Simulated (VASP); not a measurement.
CeO2: relaxation of cell and atoms with PBEsol

The system is CeO2.

```
Ce O
1.0
     3.23413    0.00000    0.00000
    -1.61707    2.80084    0.00000
     0.00000    0.00000    5.21733
Ce O
1 2
Direct
  0.00000 0.00000 0.00000
  0.33333 0.66667 0.25200
  0.66667 0.33333 0.74800
```

* Program: VASP 6.6.1
* Task: relaxation of cell and atoms
* Functional: PBEsol
* Potentials or basis: VASP PAW PBE potentials, release 64 (Ce, O)
* Cutoff: 600 eV
* k mesh: 12 × 12 × 8
* Occupations: gaussian, width 0.05 eV
* Spin: no spin polarisation
* Dipole correction: no
* Further INCAR settings: ALGO = Normal; EDIFF = 1e-06; IBRION = 2; EDIFFG = -0.01; NSW = 80; ISIF = 3

```
Relaxed volume                        : 18.17 Å³/atom
Relaxed cell                          : a = 3.582 Å, b = 3.582 Å, c = 4.906 Å, α = 90.00°, β = 90.00°, γ = 120.00°
Space group after relaxing (to 0.1 Å) : P-3m1 (No. 164)
Energy gained by relaxing             : 639.4 meV/atom
Ionic steps                           : 35
Pressure after relaxing               : 0.0 GPa
Band gap on the k mesh                : 2.40 eV (least direct gap 2.57 eV)
```

Step by step:
```csv
step,energy change (eV),largest force (eV/Å),pressure (GPa),volume (Å³)
1,0.0000,2.6653,7.39,47.26
2,-1.6206,1.7520,-8.74,51.60
3,-1.6452,1.6219,-10.11,51.95
4,-1.7645,0.8789,12.39,45.30
5,-1.8841,0.2587,1.30,47.95
6,-1.8842,0.2175,1.69,47.85
7,-1.8936,0.1131,0.03,48.43
8,-1.8936,0.1093,-0.02,48.45
9,-1.8967,0.0272,0.60,48.58
10,-1.8984,0.1061,1.61,48.78
11,-1.8995,0.1081,1.48,48.92
12,-1.9024,0.1124,1.13,49.36
13,-1.9063,0.1200,0.47,50.24
14,-1.9072,0.1410,-0.67,52.02
15,-1.9103,0.1521,-0.37,52.48
16,-1.9143,0.1921,0.57,53.73
17,-1.9144,0.2029,0.85,54.08
18,-1.9173,0.0793,-0.06,54.92
19,-1.9175,0.0241,-0.47,55.29
20,-1.9175,0.0347,-0.39,55.22
21,-1.9181,0.0175,-0.11,55.31
22,-1.9182,0.0127,-0.01,55.33
23,-1.9181,0.0060,0.12,55.36
24,-1.9182,0.0123,0.00,55.34
25,-1.9182,0.0124,-0.01,55.33
26,-1.9182,0.0136,-0.04,55.33
27,-1.9182,0.0145,-0.01,55.30
28,-1.9182,0.0140,0.01,55.26
29,-1.9182,0.0156,0.04,55.18
30,-1.9183,0.0171,0.10,55.01
31,-1.9182,0.0222,0.22,54.67
32,-1.9183,0.0215,0.18,54.67
33,-1.9183,0.0188,0.16,54.64
34,-1.9183,0.0121,0.10,54.60
35,-1.9183,0.0013,-0.01,54.51
```

Final structure:
```
CELL_PARAMETERS angstrom
3.58183 0.00000 0.00000
-1.79092 3.10196 0.00000
0.00000 0.00000 4.90583
ATOMIC_POSITIONS crystal
Ce 0.00000 0.00000 0.00000
O 0.33333 0.66667 0.18182
O 0.66667 0.33333 0.81818
```

Levels at points of the mesh, in eV from the valence-band top:
| k point | band 9 | band 10 | band 11 | band 12 | band 13 | band 14 | band 15 | band 16 |
| --- | --- | --- | --- | --- | --- | --- | --- | --- |
| (0.00, 0.00, 0.00) | -2.37 | -0.57 | -0.35 | -0.35 | 2.46 | 2.64 | 2.64 | 2.98 |
| (0.50, 0.00, 0.00) | -0.70 | -0.54 | -0.15 | -0.15 | 2.54 | 2.58 | 2.69 | 2.70 |
| (0.00, 0.00, 0.50) | -1.76 | -1.22 | -0.39 | -0.39 | 2.40 | 2.65 | 2.65 | 2.98 |
| (0.50, 0.00, 0.50) | -0.41 | -0.28 | -0.27 | -0.09 | 2.55 | 2.58 | 2.67 | 2.70 |

Wall time 36 min on 1 thread of Intel(R) Xeon(R) Platinum 8488C (Sapphire Rapids), with other jobs on the host, peak memory 0.29 GiB.

Caveat: the volume moved by over 15 % at a fixed basis, so the end points are rough; the PAW data sets were made with another functional, which shifts forces and pressure a little; spin-orbit coupling is left out, which moves the levels of the heavy elements. A k mesh can miss the band edges.
